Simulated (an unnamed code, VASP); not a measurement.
## PtF2: VASP beside the unnamed code

```
Pt F
1.0
    -2.54439    2.54439    3.30829
     2.54439   -2.54439    3.30829
     2.54439    2.54439   -3.30829
Pt F
2 4
Direct
  0.37500 0.37500 0.00000
  0.12500 0.62500 0.50000
  0.07852 0.07852 0.00000
  0.82852 0.32852 0.50000
  0.67150 0.67150 0.00000
  0.42150 0.92150 0.50000
```

Alike in both runs: functional PBE; k mesh 3 × 3 × 3; occupations gaussian, width 0.15 eV; no spin polarisation.

The unnamed code relaxed the structure, and its values are those at the end. VASP's run is a single point on that final structure, the one shown.

|  | VASP | unnamed code |
| --- | --- | --- |
| version | VASP 6.6.1 | unnamed code |
| potentials or method | VASP PAW PBE potentials, release 64 (Pt, F) | scalar-relativistic, plane waves, PAW |
| plane-wave cutoff (eV) | 600 | 420 |
| valence electrons in the cell | 48 | 64 |

```tsv
	VASP	unnamed code	unnamed code less VASP
gap on the k mesh at the Fermi level (eV)	none	none	-
pressure (GPa)	0.1	-0.2	-0.26
rms of the force components (eV/Å)	0.075	0.007	-0.0676
```

A gap of «none» marks a metal or a gap that the smearing closes. With one functional, cell and mesh, what is left measures potentials, basis and numerics. VASP's potentials hold 48 valence electrons a cell and the unnamed code's 64, so a difference there can come from the potentials and not from the codes.

The k mesh is coarse, so the values compare programs but aren't converged. Neither program's run includes spin-orbit coupling.

Cost of the runs:

|  | VASP | unnamed code |
| --- | --- | --- |
| wall time | not given | 31 s |
| run on | 1 core | 1 thread |
| processor | Intel Xeon Platinum 8375C (Ice Lake) | Intel Xeon Platinum 8259CL (Skylake/Cascade Lake) |
| launch command | `mpirun -np 1 vasp_std > vasp.out` | `dft run input.yaml --threads 1 --pin off --max-ram 2560MiB --backend cpu --events-out ev --progress --plain --runs-dir out` |

Each time is that of a single run on a host shared with other jobs, which can slow it. The unnamed code's time covers its whole relaxation, of 11 steps. The unnamed code was a development build. These times show the scale of the cost.
